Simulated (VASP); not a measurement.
# ZnO (Pm-3m) in VASP: settings compared

The runs below take ZnO through single point, with PBE, r2SCAN.

Program: VASP 6.6.1. These are calculated values, not measurements. Logs are shortened: lines on timing, memory, paths and dates and some standing lists are left out, and cuts for length are marked.

## (1) The cell of the first run

The structure is cubic, space group Pm-3m (No. 221). Conventional cell: a = 2.646 Å, b = 2.646 Å, c = 2.646 Å, α = 90.00°, β = 90.00°, γ = 90.00°. Within 3.0 Å of Zn (site symmetry m-3m) lie 8 O at 2.29 Å and 6 Zn at 2.65 Å. Within 3.0 Å of O (site symmetry m-3m) lie 8 Zn at 2.29 Å and 6 O at 2.65 Å.

## (2) Single point, PBE

The input, INCAR:

```
SYSTEM = ZnO
PREC = Accurate
ENCUT = 600
EDIFF = 1E-6
ISMEAR = -1
SIGMA = 0.02
LREAL = .False.
LASPH = .True.
NELM = 120
ALGO = Normal
ISIF = 2
LWAVE = .False.
LCHARG = .True.
GGA = PE
LELF = .True.
LVHAR = .True.
NBANDS = 16
GGA_COMPAT = .False.
```

The input, KPOINTS:

```
regular mesh
0
Gamma
  8 8 8
  0 0 0
```

The input, POSCAR:

```
ZnO
1.0
    2.6461709590      0.0000000000      0.0000000000
    0.0000000000      2.6461709590      0.0000000000
    0.0000000000      0.0000000000      2.6461709590
Zn O
1 1
Direct
    0.0000000000      0.0000000000      0.0000000000
    0.5000000000      0.5000000000      0.5000000000
```

Potentials or basis: VASP PAW PBE potentials, release 64 (Zn, O).

Run with:

```bash
$ cat potpaw_PBE.64/Zn/POTCAR potpaw_PBE.64/O/POTCAR > POTCAR
$ mpirun -np 1 vasp_std > vasp.out
```

OUTCAR:

```text
SYSTEM = ZnO
   PREC = Accurate
   ENCUT = 600
   EDIFF = 1E-6
   ISMEAR = -1
   LREAL = .False.
   LASPH = .True.
   NELM = 120
   ISIF = 2
   GGA = PE

 ion  position               nearest neighbor table
   1  0.000  0.000  0.000-   2 2.29   2 2.29   2 2.29   2 2.29   2 2.29   2 2.29   2 2.29   2 2.29

   2  0.500  0.500  0.500-   1 2.29   1 2.29   1 2.29   1 2.29   1 2.29   1 2.29   1 2.29   1 2.29

  LATTYP: Found a simple cubic cell.
 ALAT       =     2.6461709590

  Lattice vectors:

 A1 = (   2.6461709590,   0.0000000000,   0.0000000000)
 A2 = (   0.0000000000,   2.6461709590,   0.0000000000)
 A3 = (   0.0000000000,   0.0000000000,   2.6461709590)

Analysis of symmetry for initial positions (statically):
=====================================================================
 Subroutine PRICEL returns:
 Original cell was already a primitive cell.

 Routine SETGRP: Setting up the symmetry group for a
 simple cubic supercell.

 Subroutine GETGRP returns: Found 48 space group operations
 (whereof 48 operations were pure point group operations)
 out of a pool of 48 trial point group operations.

The static configuration has the point symmetry O_h .

Analysis of symmetry for dynamics (positions and initial velocities):
=====================================================================
 Subroutine PRICEL returns:
 Original cell was already a primitive cell.

 Routine SETGRP: Setting up the symmetry group for a
 simple cubic supercell.

 Subroutine GETGRP returns: Found 48 space group operations
 (whereof 48 operations were pure point group operations)
 out of a pool of 48 trial point group operations.

The dynamic configuration has the point symmetry O_h .

 Subroutine INISYM returns: Found 48 space group operations
 (whereof 48 operations are pure point group operations),
 and found     1 'primitive' translations

----------------------------------------------------------------------------------------

                                     Primitive cell

  volume of cell :      18.5291

  direct lattice vectors                    reciprocal lattice vectors
     2.646170959  0.000000000  0.000000000     0.377904533  0.000000000  0.000000000
     0.000000000  2.646170959  0.000000000     0.000000000  0.377904533  0.000000000
     0.000000000  0.000000000  2.646170959     0.000000000  0.000000000  0.377904533

  length of vectors
     2.646170959  2.646170959  2.646170959     0.377904533  0.377904533  0.377904533

  position of ions in fractional coordinates (direct lattice)
     0.000000000  0.000000000  0.000000000
     0.500000000  0.500000000  0.500000000

  ion indices of the primitive-cell ions
   primitive index   ion index
                 1           1
                 2           2

----------------------------------------------------------------------------------------

 KPOINTS: regular mesh

Automatic generation of k-mesh.
 Grid dimensions read from file:
 generate k-points for:    8    8    8

 Generating k-lattice:

  Cartesian coordinates                     Fractional coordinates (reciprocal lattice)
     0.047238067  0.000000000  0.000000000     0.125000000  0.000000000  0.000000000
     0.000000000  0.047238067  0.000000000     0.000000000  0.125000000  0.000000000
     0.000000000  0.000000000  0.047238067     0.000000000  0.000000000  0.125000000

  Length of vectors
     0.047238067  0.047238067  0.047238067

  Shift w.r.t. Gamma in fractional coordinates (k-lattice)
     0.000000000  0.000000000  0.000000000

 Subroutine IBZKPT returns following result:
 ===========================================

 Found     35 irreducible k-points:

 Following reciprocal coordinates:
            Coordinates               Weight
  0.000000  0.000000  0.000000      1.000000
  0.125000  0.000000  0.000000      6.000000
  0.250000  0.000000  0.000000      6.000000
  0.375000  0.000000  0.000000      6.000000
  0.500000  0.000000  0.000000      3.000000
  0.125000  0.125000  0.000000     12.000000
[... 16 lines left out ...]
  0.375000  0.375000  0.125000     24.000000
  0.500000  0.375000  0.125000     24.000000
 [... further k-points ...]
   k-points           NKPTS =     35   k-points in BZ     NKDIM =     35   number of bands    NBANDS=     16
   number of dos      NEDOS =    301   number of ions     NIONS =      2
   total plane-waves  NPLWV =  13824
   dimension x,y,z NGX =    24 NGY =   24 NGZ =   24
   dimension x,y,z NGXF=    48 NGYF=   48 NGZF=   48
   ions per type =               1   1
   NGX,Y,Z   is equivalent  to a cutoff of  15.08, 15.08, 15.08 a.u.
   NGXF,Y,Z  is equivalent  to a cutoff of  30.16, 30.16, 30.16 a.u.
 SYSTEM =  ZnO
   PREC   = accura    normal or accurate (medium, high low for compatibility)
   ISTART =      0    job   : 0-new  1-cont  2-samecut
   ICHARG =      2    charge: 1-file 2-atom 10-const
   ISPIN  =      1    spin polarized calculation?
   LNONCOLLINEAR =      F non collinear calculations
   LSORBIT =      F    spin-orbit coupling
   LASPH  =      T    aspherical Exc in radial PAW
   ENCUT  =  600.0 eV  44.10 Ry    6.64 a.u.   5.29  5.29  5.29*2*pi/ulx,y,z
   NELM   =    120;   NELMIN=  2; NELMDL= -5     # of ELM steps
   EDIFF  = 0.1E-05   stopping-criterion for ELM
   LREAL  =      F    real-space projection
   EDIFFG = 0.1E-04   stopping-criterion for IOM
   NSW    =      0    number of steps for IOM
   IBRION =     -1    ionic relax: 0-MD 1-quasi-New 2-CG
   NFREE  =      0    steps in history (QN), initial steepest desc. (CG)
   ISIF   =      2    stress and relaxation
   ISYM   =      2    0-nonsym 1-usesym 2-fastsym
   POTIM  = 0.5000    time-step for ionic-motion
   TEBEG  =    0.0;   TEEND  =   0.0 temperature during run
   PSTRESS=    0.0 pullay stress
   NELECT =      18.0000    total number of electrons
   NUPDOWN=      -1.0000    fix difference up-down
   EMIN   =  10.00;   EMAX   =-10.00  energy-range for DOS
   EFERMI =   0.00;   METHOD = LEGACY
   ISMEAR =    -1;   SIGMA  =   0.02  broadening in eV -4-tet -1-fermi 0-gaus
   EFERMI_NEDOS =   21; number of points for ismear=-14 and -15
   IALGO  =     38    algorithm
   IMIX   =      4    mixing-type and parameters
     AMIX     =   0.40;   BMIX     =  1.00
     AMIX_MAG =   1.60;   BMIX_MAG =  1.00
  volume/ion in A,a.u.               =       9.26        62.52
  Fermi-wavevector in a.u.,A,eV,Ry     =   1.621366  3.063938 35.767379  2.628828
  Thomas-Fermi vector in A             =   2.715154
   LORBIT       =      0    0 simple, 1 ext, 2 COOP (PROOUT), +10 PAW based schemes
   GGA     = PE    functional components
   LHFCALC =     F    Hartree Fock is set to
   AEXX    =    0.0000 exact exchange contribution
   IVDW    =     0    specifies the selected vdW correction
   LEPSILON=     F    determine dielectric tensor
   LRPA    =     F    only Hartree local field effects (RPA)
 non-spin polarized calculation
  energy-cutoff  :      600.00
  volume of cell :       18.53
 maximum number of plane-waves:       632
 NGX is ok and might be reduce to    24

 number of electron      18.0000016 magnetization

 Free energy of the ion-electron system (eV)
  ---------------------------------------------------
  ext. energy  EPLUGINS =         0.00000000
  ---------------------------------------------------
  free energy    TOTEN  =        -7.46629605 eV

  energy without entropy =       -7.46600259  energy(sigma->0) =       -7.46614932

 E-fermi :   3.6234     XC(G=0): -12.7724

 val. band max:        3.5801443022   @ k =   0.5000   0.0000   0.0000
 cond. band min:       4.5125088481   @ k =   0.1250   0.0000   0.0000
 fundamental gap:      0.9323645459
 Fermi energy:         3.6234047730

 k-point     1 :       0.0000    0.0000    0.0000
  band No.  band energies     occupation
      1     -15.2746      2.00000
      2      -2.9727      2.00000
      3      -2.9727      2.00000
      4      -1.7732      2.00000
      5      -1.7732      2.00000
      6      -1.7732      2.00000
[... 8 lines left out ...]
     15      21.5772      0.00000
     16      36.3143      0.00000

 k-point     2 :       0.1250    0.0000    0.0000
  band No.  band energies     occupation
      1     -15.1078      2.00000
      2      -2.9625      2.00000
      3      -2.9506      2.00000
      4      -1.8887      2.00000
      5      -1.8887      2.00000
      6      -1.7676      2.00000
[... 8 lines left out ...]
     15      22.9910      0.00000
     16      32.2555      0.00000

 k-point     3 :       0.2500    0.0000    0.0000
  band No.  band energies     occupation
      1     -14.6662      2.00000
      2      -3.2986      2.00000
      3      -2.8968      2.00000
      4      -2.1372      2.00000
      5      -2.1372      2.00000
      6      -1.7541      2.00000
[... 8 lines left out ...]
     15      26.0232      0.00000
     16      28.3410      0.00000

 k-point     4 :       0.3750    0.0000    0.0000
  band No.  band energies     occupation
      1     -14.1499      2.00000
      2      -4.2715      2.00000
      3      -2.8425      2.00000
      4      -2.3546      2.00000
      5      -2.3546      2.00000
      6      -1.7406      2.00000
[... 8 lines left out ...]
     15      25.2367      0.00000
     16      29.7375      0.00000
[... 324 lines left out ...]
 k-point    22 :       0.5000    0.2500    0.1250
  band No.  band energies     occupation
      1     -13.4348      2.00000
      2      -3.6431      2.00000
      3      -2.7470      2.00000
      4      -2.4798      2.00000
      5      -2.0378      2.00000
      6      -1.9514      2.00000
[... 8 lines left out ...]
     15      26.0010      0.00000
     16      30.5883      0.00000

 k-point    23 :       0.3750    0.3750    0.1250
  band No.  band energies     occupation
      1     -13.2917      2.00000
      2      -3.0912      2.00000
      3      -2.6439      2.00000
      4      -2.4361      2.00000
      5      -1.9834      2.00000
      6      -1.8600      2.00000
[... 8 lines left out ...]
     15      26.2710      0.00000
     16      28.5051      0.00000

 k-point    24 :       0.5000    0.3750    0.1250
  band No.  band energies     occupation
      1     -13.1441      2.00000
      2      -2.9873      2.00000
      3      -2.7629      2.00000
      4      -2.4086      2.00000
      5      -2.0400      2.00000
      6      -1.7699      2.00000
[... 8 lines left out ...]
     15      26.0663      0.00000
     16      27.6421      0.00000

 [... further k-points ...]

------------------------ aborting loop because EDIFF is reached ----------------------------------------

  FORCE on cell =-STRESS in cart. coord.  units (eV):
  Direction    XX          YY          ZZ          XY          YZ          ZX
  --------------------------------------------------------------------------------------
  -------------------------------------------------------------------------------------
  Total        1.0413702      1.0413702      1.0413702      0.0000000     -0.0000000      0.0000000
  in kB       90.0455003     90.0455003     90.0455003      0.0000000     -0.0000000      0.0000000
  external PRESSURE =      90.0455003 kB  Pullay stress =       0.0000000 kB

 VOLUME and BASIS-vectors are now :
 -----------------------------------------------------------------------------
  energy-cutoff  :      600.00
  volume of cell :       18.53
      direct lattice vectors                 reciprocal lattice vectors
     2.646170959  0.000000000  0.000000000     0.377904533  0.000000000  0.000000000
     0.000000000  2.646170959  0.000000000     0.000000000  0.377904533  0.000000000
     0.000000000  0.000000000  2.646170959     0.000000000  0.000000000  0.377904533

 POSITION                                       TOTAL-FORCE (eV/Angst)
 -----------------------------------------------------------------------------------
      0.00000      0.00000      0.00000         0.000000      0.000000      0.000000
      1.32309      1.32309      1.32309         0.000000      0.000000      0.000000
 -----------------------------------------------------------------------------------
    total drift:                                0.000000      0.000000     -0.000000

  FREE ENERGIE OF THE ION-ELECTRON SYSTEM (eV)
  ---------------------------------------------------
  free  energy   TOTEN  =        -7.4662960548 eV

  energy  without entropy=       -7.4660025869  energy(sigma->0) =       -7.46614932
```

Wall time 18 s (1 thread of Oxide Virtual Turin-like, shared host); peak memory 0.11 GiB.

Results:

```
Free energy            : -7.4663 eV
Pressure               : 9.0 GPa
Band gap on the k mesh : zero (bands 9 and 10 overlap by 0.60 eV)
```

Levels at points of the mesh, in eV from the Fermi level:
```
           k point  band 6  band 7  band 8  band 9  band 10  band 11  band 12  band 13
(0.00, 0.00, 0.00)   -5.40   -1.34   -1.34   -1.34    -0.65    14.32    14.32    17.95
(0.50, 0.00, 0.00)   -5.36   -4.55   -0.04   -0.04     5.25     6.81    16.00    16.00
(0.50, 0.50, 0.00)   -5.19   -5.19   -5.12   -0.24     2.73    10.38    10.38    16.10
(0.50, 0.50, 0.50)   -5.10   -1.45   -1.45   -1.45     5.50     5.50     5.50     9.87
```

Caveat: the cell stands under pressure; the structure was generated, so it needn't be the stable form of ZnO; semilocal functionals underestimate gaps, and a narrow one can read as zero.

## (3) Single point, r2SCAN

POSCAR is that of step 2.

The input, INCAR.step1:

```
PREC = Accurate
ENCUT = 660
ISMEAR = -1
SIGMA = 0.02
LREAL = F
LASPH = T
NELM = 120
NBANDS = 16
GGA = PE
ALGO = Normal
EDIFF = 1E-5
LWAVE = T
LCHARG = F
GGA_COMPAT = F
```

The input, INCAR.step2:

```
PREC = Accurate
ENCUT = 660
EDIFF = 1E-6
ISMEAR = -1
SIGMA = 0.02
LREAL = F
LASPH = T
NELM = 120
ALGO = Normal
ISIF = 2
LWAVE = F
LCHARG = F
METAGGA = R2SCAN
LMIXTAU = T
NBANDS = 16
ISTART = 1
GGA_COMPAT = F
```

The input, KPOINTS:

```
Automatic mesh
0
Gamma
  8 8 8
```

Potentials or basis: VASP PAW PBE potentials, release 64 (Zn, O).

Run with:

```bash
$ cat potpaw_PBE.64/Zn/POTCAR potpaw_PBE.64/O/POTCAR > POTCAR
$ cp INCAR.step1 INCAR
$ mpirun -np 1 vasp_std > vasp.out
$ cp INCAR.step2 INCAR
$ mpirun -np 1 vasp_std > vasp.out
```

OUTCAR:

```text
PREC = Accurate
   ENCUT = 660
   EDIFF = 1E-6
   ISMEAR = -1
   LREAL = F
   LASPH = T
   NELM = 120
   ISIF = 2
   METAGGA = R2SCAN
   ISTART = 1

 ion  position               nearest neighbor table
   1  0.000  0.000  0.000-   2 2.29   2 2.29   2 2.29   2 2.29   2 2.29   2 2.29   2 2.29   2 2.29

   2  0.500  0.500  0.500-   1 2.29   1 2.29   1 2.29   1 2.29   1 2.29   1 2.29   1 2.29   1 2.29

  LATTYP: Found a simple cubic cell.
 ALAT       =     2.6461709590

  Lattice vectors:

 A1 = (   2.6461709590,   0.0000000000,   0.0000000000)
 A2 = (   0.0000000000,   2.6461709590,   0.0000000000)
 A3 = (   0.0000000000,   0.0000000000,   2.6461709590)

Analysis of symmetry for initial positions (statically):
=====================================================================
 Subroutine PRICEL returns:
 Original cell was already a primitive cell.

 Routine SETGRP: Setting up the symmetry group for a
 simple cubic supercell.

 Subroutine GETGRP returns: Found 48 space group operations
 (whereof 48 operations were pure point group operations)
 out of a pool of 48 trial point group operations.

The static configuration has the point symmetry O_h .

[... 159 lines left out ...]

 E-fermi :   3.3028     XC(G=0): -13.5605

 val. band max:        3.2591041874   @ k =   0.5000   0.0000   0.0000
 cond. band min:       4.6473598235   @ k =   0.1250   0.0000   0.0000
 fundamental gap:      1.3882556360
 Fermi energy:         3.3028238515

 k-point     1 :       0.0000    0.0000    0.0000
  band No.  band energies     occupation
      1     -16.5214      2.00000
      2      -3.4266      2.00000
      3      -3.4266      2.00000
      4      -2.2845      2.00000
      5      -2.2845      2.00000
      6      -2.2845      2.00000
[... 433 lines left out ...]
      3      -3.2501      2.00000
      4      -2.8784      2.00000
      5      -2.5406      2.00000
      6      -2.2510      2.00000
[... 8 lines left out ...]
     15      26.8239      0.00000
     16      28.4111      0.00000

 [... further k-points ...]

------------------------ aborting loop because EDIFF is reached ----------------------------------------

  FORCE on cell =-STRESS in cart. coord.  units (eV):
  Direction    XX          YY          ZZ          XY          YZ          ZX
  --------------------------------------------------------------------------------------
  -------------------------------------------------------------------------------------
  Total        0.0898734      0.0898734      0.0898734      0.0000000     -0.0000000      0.0000000
  in kB        7.7712032      7.7712032      7.7712032      0.0000000     -0.0000000      0.0000000
  external PRESSURE =       7.7712032 kB  Pullay stress =       0.0000000 kB

 VOLUME and BASIS-vectors are now :
 -----------------------------------------------------------------------------
  energy-cutoff  :      660.00
  volume of cell :       18.53
      direct lattice vectors                 reciprocal lattice vectors
     2.646170959  0.000000000  0.000000000     0.377904533  0.000000000  0.000000000
     0.000000000  2.646170959  0.000000000     0.000000000  0.377904533  0.000000000
     0.000000000  0.000000000  2.646170959     0.000000000  0.000000000  0.377904533

 POSITION                                       TOTAL-FORCE (eV/Angst)
 -----------------------------------------------------------------------------------
      0.00000      0.00000      0.00000         0.000000      0.000000      0.000000
      1.32309      1.32309      1.32309         0.000000      0.000000      0.000000
 -----------------------------------------------------------------------------------
    total drift:                                0.000000      0.000000     -0.000000

  FREE ENERGIE OF THE ION-ELECTRON SYSTEM (eV)
  ---------------------------------------------------
  free  energy   TOTEN  =       -16.6888220698 eV

  energy  without entropy=      -16.6885252937  energy(sigma->0) =      -16.68867368
```

OUTCAR.step1:

```text
PREC = Accurate
   ENCUT = 660
   ISMEAR = -1
   LREAL = F
   LASPH = T
   NELM = 120
[... 676 lines left out ...]
 -----------------------------------------------------------------------------------
      0.00000      0.00000      0.00000         0.000000      0.000000      0.000000
      1.32309      1.32309      1.32309         0.000000      0.000000      0.000000
 -----------------------------------------------------------------------------------
    total drift:                                0.000000      0.000000     -0.000000

  FREE ENERGIE OF THE ION-ELECTRON SYSTEM (eV)
  ---------------------------------------------------
  free  energy   TOTEN  =        -7.4678630050 eV

  energy  without entropy=       -7.4675697520  energy(sigma->0) =       -7.46771638
```

Wall time 63 s (1 thread of Oxide Virtual Turin-like, shared host); peak memory 0.12 GiB.

What came out:

```yaml
Free_energy: -16.6888 eV
Pressure: 0.8 GPa
Band_gap_on_the_k_mesh: zero (bands 9 and 10 overlap by 0.05 eV)
```

Levels at points of the mesh, in eV from the Fermi level:
```csv
k point,band 7,band 8,band 9,band 10,band 11,band 12
"(0.00, 0.00, 0.00)",-1.36,-1.36,-1.36,-0.09,15.13,15.13
"(0.50, 0.00, 0.00)",-4.69,-0.04,-0.04,6.03,7.52,16.94
"(0.50, 0.50, 0.00)",-5.23,-5.23,-0.23,3.33,11.32,11.32
"(0.50, 0.50, 0.50)",-1.53,-1.53,-1.53,6.24,6.24,6.24
```

Caveat: the structure was generated, so it needn't be the stable form of ZnO; semilocal functionals underestimate gaps, and a narrow one can read as zero; the PAW data sets were made with another functional, which shifts forces and pressure a little.

The gap in the log of VASP goes by the Fermi energy; the results here count the filled bands.